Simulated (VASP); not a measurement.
# Al2O3 (P-3m1) in VASP: relaxation of cell and atoms with PBE

Aim: the relaxation of cell and atoms of Al2O3 with PBE.

Program: VASP 6.6.1. These are calculated values, not measurements. Logs are shortened: lines on timing, memory, paths and dates and some standing lists are left out, and cuts for length are marked.

## (1) The cell of the first run

The structure is trigonal, space group P-3m1 (No. 164). The conventional cell has a = 3.102 Å, b = 3.102 Å, c = 4.839 Å, α = 90.00°, β = 90.00°, γ = 120.00°. Within 2.5 Å of Al (site symmetry 3m) lie 7 O at 1.87 to 2.15 Å. Within 2.8 Å of O (site symmetry -3m) lie 6 Al at 2.15 Å and 6 O at 2.48 Å. Within 2.5 Å of O (site symmetry 3m) lie 4 Al at 1.87 to 1.94 Å and 6 O at 2.28 to 2.48 Å.

## (2) Relaxation of cell and atoms, PBE

The input, INCAR:

```
PREC     = Accurate       # precision mode
ENCUT    = 600            # plane-wave cutoff, eV
EDIFF    = 1E-6           # SCF threshold, eV
ISMEAR   = -1             # smearing method
SIGMA    = 0.02           # smearing width, eV
LREAL    = False          # projectors in reciprocal space
LASPH    = True           # aspherical terms in the spheres
NELM     = 60             # most SCF steps
ALGO     = Normal         # electronic algorithm
ISIF     = 3              # what is computed and relaxed
LWAVE    = False          # write WAVECAR
LCHARG   = False          # write CHGCAR
GGA      = PE             # functional
IBRION   = 2              # ionic algorithm
NSW      = 80             # ionic steps
EDIFFG   = -0.005         # ionic threshold
```

The input, KPOINTS:

```
regular mesh
0
Gamma
  12 12 6
```

The input, POSCAR:

```
Al2O3
1.0
    3.1019407000      0.0000000000      0.0000000000
   -1.5509703500      2.6863594472      0.0000000000
    0.0000000000      0.0000000000      4.8390274920
Al O
2 3
Direct
    0.3333333333      0.6666666667      0.2450000000
    0.6666666667      0.3333333333      0.7550000000
    0.0000000000      0.0000000000      0.0000000000
    0.3333333333      0.6666666667      0.6450000000
    0.6666666667      0.3333333333      0.3550000000
```

Potentials or basis: VASP PAW PBE potentials, release 64 (Al, O).

Command:

```console
cat potpaw_PBE.64/Al/POTCAR potpaw_PBE.64/O/POTCAR > POTCAR
mpirun -np 1 vasp_std > vasp.out
```

OUTCAR:

```text
PREC = Accurate
   ENCUT = 600
   EDIFF = 1E-6
   ISMEAR = -1
   LREAL = False
   LASPH = True
   NELM = 60
   ISIF = 3
   GGA = PE
   IBRION = 2
   NSW = 80
   EDIFFG = -0.005

 ion  position               nearest neighbor table
   1  0.333  0.667  0.245-   5 1.87   5 1.87   5 1.87   4 1.94   3 2.15   3 2.15   3 2.15   2 2.97
                             2 2.97   2 2.97   2 3.05   2 3.05   2 3.05
   2  0.667  0.333  0.755-   4 1.87   4 1.87   4 1.87   5 1.94   3 2.15   3 2.15   3 2.15   1 2.97
                             1 2.97   1 2.97   1 3.05   1 3.05   1 3.05
   3  0.000  0.000  0.000-   1 2.15   2 2.15   1 2.15   2 2.15   2 2.15   1 2.15
   4  0.333  0.667  0.645-   2 1.87   2 1.87   2 1.87   1 1.94
   5  0.667  0.333  0.355-   1 1.87   1 1.87   1 1.87   2 1.94

  LATTYP: Found a hexagonal cell.
 ALAT       =     3.1019407000
 C/A-ratio  =     1.5600000000

  Lattice vectors:

 A1 = (   3.1019407000,   0.0000000000,   0.0000000000)
 A2 = (  -1.5509703500,   2.6863594472,   0.0000000000)
 A3 = (   0.0000000000,   0.0000000000,   4.8390274920)

Analysis of symmetry for initial positions (statically):
=====================================================================
 Subroutine PRICEL returns:
 Original cell was already a primitive cell.

 Routine SETGRP: Setting up the symmetry group for a
 hexagonal supercell.

 Subroutine GETGRP returns: Found 12 space group operations
 (whereof 12 operations were pure point group operations)
 out of a pool of 24 trial point group operations.

The static configuration has the point symmetry D_3d.

Analysis of symmetry for dynamics (positions and initial velocities):
=====================================================================
 Subroutine PRICEL returns:
 Original cell was already a primitive cell.

 Routine SETGRP: Setting up the symmetry group for a
 hexagonal supercell.

 Subroutine GETGRP returns: Found 12 space group operations
 (whereof 12 operations were pure point group operations)
 out of a pool of 24 trial point group operations.

The dynamic configuration has the point symmetry D_3d.

 Subroutine INISYM returns: Found 12 space group operations
 (whereof 12 operations are pure point group operations),
 and found     1 'primitive' translations

----------------------------------------------------------------------------------------

                                     Primitive cell

  volume of cell :      40.3233

  direct lattice vectors                    reciprocal lattice vectors
     3.101940700  0.000000000  0.000000000     0.322378826  0.186125502  0.000000000
    -1.550970350  2.686359447  0.000000000     0.000000000  0.372251004  0.000000000
     0.000000000  0.000000000  4.839027492     0.000000000  0.000000000  0.206653093

  length of vectors
     3.101940700  3.101940700  4.839027492     0.372251004  0.372251004  0.206653093

  position of ions in fractional coordinates (direct lattice)
     0.333333333  0.666666667  0.245000000
     0.666666667  0.333333333  0.755000000
     0.000000000  0.000000000  0.000000000
     0.333333333  0.666666667  0.645000000
     0.666666667  0.333333333  0.355000000

  ion indices of the primitive-cell ions
   primitive index   ion index
                 1           1
                 2           2
                 3           3
                 4           4
                 5           5

----------------------------------------------------------------------------------------

 KPOINTS: regular mesh

Automatic generation of k-mesh.
 Grid dimensions read from file:
 generate k-points for:   12   12    6

 Generating k-lattice:

  Cartesian coordinates                     Fractional coordinates (reciprocal lattice)
     0.026864902  0.015510458  0.000000000     0.083333333  0.000000000  0.000000000
     0.000000000  0.031020917  0.000000000     0.000000000  0.083333333  0.000000000
     0.000000000  0.000000000  0.034442182     0.000000000  0.000000000  0.166666667

  Length of vectors
     0.031020917  0.031020917  0.034442182

  Shift w.r.t. Gamma in fractional coordinates (k-lattice)
     0.000000000  0.000000000  0.000000000

 Subroutine IBZKPT returns following result:
 ===========================================

 Found    100 irreducible k-points:

 Following reciprocal coordinates:
            Coordinates               Weight
  0.000000  0.000000  0.000000      1.000000
  0.083333  0.000000  0.000000      6.000000
  0.166667  0.000000  0.000000      6.000000
  0.250000  0.000000  0.000000      6.000000
  0.333333  0.000000  0.000000      6.000000
  0.416667 -0.000000  0.000000      6.000000
[... 16 lines left out ...]
  0.166667  0.000000  0.166667      6.000000
  0.000000  0.166667  0.166667      6.000000
 [... further k-points ...]
   k-points           NKPTS =    100   k-points in BZ     NKDIM =    100   number of bands    NBANDS=     16
   number of dos      NEDOS =    301   number of ions     NIONS =      5
   total plane-waves  NPLWV =  31360
   dimension x,y,z NGX =    28 NGY =   28 NGZ =   40
   dimension x,y,z NGXF=    56 NGYF=   56 NGZF=   80
   ions per type =               2   3
   NGX,Y,Z   is equivalent  to a cutoff of  15.01, 15.01, 13.74 a.u.
   NGXF,Y,Z  is equivalent  to a cutoff of  30.01, 30.01, 27.48 a.u.
 SYSTEM =  unknown system
   PREC   = accura    normal or accurate (medium, high low for compatibility)
   ISTART =      0    job   : 0-new  1-cont  2-samecut
   ICHARG =      2    charge: 1-file 2-atom 10-const
   ISPIN  =      1    spin polarized calculation?
   LNONCOLLINEAR =      F non collinear calculations
   LSORBIT =      F    spin-orbit coupling
   LASPH  =      T    aspherical Exc in radial PAW
   ENCUT  =  600.0 eV  44.10 Ry    6.64 a.u.   6.20  6.20  9.66*2*pi/ulx,y,z
   NELM   =     60;   NELMIN=  2; NELMDL= -5     # of ELM steps
   EDIFF  = 0.1E-05   stopping-criterion for ELM
   LREAL  =      F    real-space projection
   EDIFFG = -.5E-02   stopping-criterion for IOM
   NSW    =     80    number of steps for IOM
   IBRION =      2    ionic relax: 0-MD 1-quasi-New 2-CG
   NFREE  =      1    steps in history (QN), initial steepest desc. (CG)
   ISIF   =      3    stress and relaxation
   ISYM   =      2    0-nonsym 1-usesym 2-fastsym
   POTIM  = 0.5000    time-step for ionic-motion
   TEBEG  =    0.0;   TEEND  =   0.0 temperature during run
   PSTRESS=    0.0 pullay stress
   NELECT =      24.0000    total number of electrons
   NUPDOWN=      -1.0000    fix difference up-down
   EMIN   =  10.00;   EMAX   =-10.00  energy-range for DOS
   EFERMI =   0.00;   METHOD = LEGACY
   ISMEAR =    -1;   SIGMA  =   0.02  broadening in eV -4-tet -1-fermi 0-gaus
   EFERMI_NEDOS =   21; number of points for ismear=-14 and -15
   IALGO  =     38    algorithm
   IMIX   =      4    mixing-type and parameters
     AMIX     =   0.40;   BMIX     =  1.00
     AMIX_MAG =   1.60;   BMIX_MAG =  1.00
  volume/ion in A,a.u.               =       8.06        54.42
  Fermi-wavevector in a.u.,A,eV,Ry     =   1.377083  2.602309 25.801499  1.896357
  Thomas-Fermi vector in A             =   2.502268
   LORBIT       =      0    0 simple, 1 ext, 2 COOP (PROOUT), +10 PAW based schemes
   GGA     = PE    functional components
   LHFCALC =     F    Hartree Fock is set to
   AEXX    =    0.0000 exact exchange contribution
   IVDW    =     0    specifies the selected vdW correction
   LEPSILON=     F    determine dielectric tensor
   LRPA    =     F    only Hartree local field effects (RPA)
 conjugate gradient relaxation of ions
 non-spin polarized calculation
  energy-cutoff  :      600.00
  volume of cell :       40.32
 maximum number of plane-waves:      1375
 NGX is ok and might be reduce to    28

--------------------------------------- Ionic step        1  -------------------------------------------

 number of electron      24.0000003 magnetization

 Free energy of the ion-electron system (eV)
  ---------------------------------------------------
  ext. energy  EPLUGINS =         0.00000000
  ---------------------------------------------------
  free energy    TOTEN  =       -34.49941699 eV

  energy without entropy =      -34.49941699  energy(sigma->0) =      -34.49941699

------------------------ aborting loop because EDIFF is reached ----------------------------------------

  FORCE on cell =-STRESS in cart. coord.  units (eV):
  Direction    XX          YY          ZZ          XY          YZ          ZX
  --------------------------------------------------------------------------------------
  -------------------------------------------------------------------------------------
  Total        1.5490530      1.5490530     12.1293485      0.0000000     -0.0000000      0.0000000
  in kB       61.5490236     61.5490236    481.9393103      0.0000000     -0.0000000      0.0000000
  external PRESSURE =     201.6791192 kB  Pullay stress =       0.0000000 kB
[... 98 lines left out ...]
  FREE ENERGIE OF THE ION-ELECTRON SYSTEM (eV)
  ---------------------------------------------------
  free  energy   TOTEN  =       -35.2616653572 eV

  energy  without entropy=      -35.2616653572  energy(sigma->0) =      -35.26166536

[... ionic steps 4 to 19 ...]

--------------------------------------- Ionic step       20  -------------------------------------------

 number of electron      24.0000005 magnetization

------------------------ aborting loop because EDIFF is reached ----------------------------------------

  FORCE on cell =-STRESS in cart. coord.  units (eV):
  Direction    XX          YY          ZZ          XY          YZ          ZX
  --------------------------------------------------------------------------------------
  -------------------------------------------------------------------------------------
  Total       -0.0253534     -0.0253534     -0.0034325      0.0000000      0.0000000     -0.0000000
  in kB       -0.8702101     -0.8702101     -0.1178155      0.0000000      0.0000000     -0.0000000
  external PRESSURE =      -0.6194119 kB  Pullay stress =       0.0000000 kB
[... 63 lines left out ...]
  energy  without entropy=      -36.2674492644  energy(sigma->0) =      -36.26744926

--------------------------------------- Ionic step       22  -------------------------------------------

 number of electron      24.0000005 magnetization

 Free energy of the ion-electron system (eV)
  ---------------------------------------------------
  ext. energy  EPLUGINS =         0.00000000
  ---------------------------------------------------
  free energy    TOTEN  =       -36.26745996 eV

  energy without entropy =      -36.26745996  energy(sigma->0) =      -36.26745996

 E-fermi :   6.0875     XC(G=0): -11.1346

 val. band max:        5.7277248852   @ k =   0.0000   0.0000   0.0000
 cond. band min:       9.8924717868   @ k =   0.0000   0.0000   0.0000
 fundamental gap:      4.1647469016
 Fermi energy:         6.0874646108

 k-point     1 :       0.0000    0.0000    0.0000
  band No.  band energies     occupation
      1     -13.8886      2.00000
      2     -12.4523      2.00000
      3     -11.5569      2.00000
      4       0.3879      2.00000
      5       2.1035      2.00000
      6       3.4097      2.00000
[... 8 lines left out ...]
     15      13.6762      0.00000
     16      18.7988      0.00000
[... 420 lines left out ...]
  band No.  band energies     occupation
      1     -13.5309      2.00000
      2     -12.3282      2.00000
      3     -11.3702      2.00000
      4       0.2392      2.00000
      5       1.4713      2.00000
      6       2.8068      2.00000
[... 8 lines left out ...]
     15      14.3156      0.00000
     16      16.5972      0.00000

 [... further k-points ...]
[... 5 lines left out ...]
  --------------------------------------------------------------------------------------
  -------------------------------------------------------------------------------------
  Total        0.0049401      0.0049401     -0.0074772      0.0000000     -0.0000000     -0.0000000
  in kB        0.1695781      0.1695781     -0.2566707      0.0000000     -0.0000000     -0.0000000
  external PRESSURE =       0.0274952 kB  Pullay stress =       0.0000000 kB
[... 20 lines left out ...]
  FREE ENERGIE OF THE ION-ELECTRON SYSTEM (eV)
  ---------------------------------------------------
  free  energy   TOTEN  =       -36.2674599642 eV

  energy  without entropy=      -36.2674599642  energy(sigma->0) =      -36.26745996

 reached required accuracy - stopping structural energy minimisation
```

Wall time 6.8 min (1 thread of Intel Xeon 6975P-C (Granite Rapids), shared host); peak memory 0.22 GiB.

What came out:

```yaml
Free_energy: -36.2675 eV
Relaxed_volume: 9.33 Å³/atom
Relaxed_cell: a = 2.904 Å, b = 2.904 Å, c = 6.390 Å, α = 90.00°, β = 90.00°, γ = 120.00°
Space_group_after_relaxing_to_0.1_Å: P-3m1 (No. 164)
Energy_gained_by_relaxing: 353.6 meV/atom
Ionic_steps: 22
Pressure_after_relaxing: 0.0 GPa
Largest_force_after_relaxing: 0.004 eV/Å
Band_gap_on_the_k_mesh: 4.16 eV
```

Forces in eV/Å, atoms in the order of the input:
```
Al   0.000  0.000 -0.003
Al   0.000  0.000  0.003
O    0.000  0.000  0.000
O    0.000  0.000  0.004
O    0.000  0.000 -0.004
```

Step by step:
| step | energy change (eV) | largest force (eV/Å) | pressure (GPa) | volume (Å³) |
| --- | --- | --- | --- | --- |
| 1 | 0.0000 | 2.2245 | 20.17 | 40.32 |
| 2 | -0.7072 | 1.4848 | -8.48 | 46.40 |
| 3 | -0.7622 | 0.8400 | -4.16 | 44.99 |
| 4 | -1.1453 | 1.2096 | -1.59 | 44.80 |
| 5 | -1.3472 | 1.8483 | 4.57 | 44.20 |
| 6 | -1.4872 | 1.8355 | -2.81 | 45.43 |
| 7 | -1.4921 | 1.6336 | -1.83 | 45.25 |
| 8 | -1.6715 | 0.9013 | 0.81 | 45.19 |
| 9 | -1.7371 | 0.2363 | 4.56 | 45.12 |
| 10 | -1.7620 | 0.1072 | -1.46 | 46.73 |
| 11 | -1.7626 | 0.0628 | -0.70 | 46.51 |
| 12 | -1.7655 | 0.1675 | 0.03 | 46.50 |
| 13 | -1.7657 | 0.1990 | 0.26 | 46.50 |
| 14 | -1.7675 | 0.0541 | 0.05 | 46.57 |
| 15 | -1.7675 | 0.0632 | 0.03 | 46.58 |
| 16 | -1.7678 | 0.0400 | 0.07 | 46.60 |
| 17 | -1.7680 | 0.0205 | 0.10 | 46.62 |
| 18 | -1.7680 | 0.0182 | 0.04 | 46.66 |
| 19 | -1.7680 | 0.0134 | 0.04 | 46.65 |
| 20 | -1.7680 | 0.0061 | -0.06 | 46.68 |
| 21 | -1.7680 | 0.0059 | -0.07 | 46.68 |
| 22 | -1.7680 | 0.0042 | 0.00 | 46.67 |

Final structure:
```
Al O
1.0
     2.90422    0.00000    0.00000
    -1.45211    2.51513    0.00000
     0.00000    0.00000    6.38972
Al O
2 3
Direct
  0.33333 0.66667 0.21246
  0.66667 0.33333 0.78754
  0.00000 0.00000 0.00000
  0.33333 0.66667 0.68519
  0.66667 0.33333 0.31481
```

Caveat: the volume moved by over 15 % at a fixed basis, so the end points are rough.
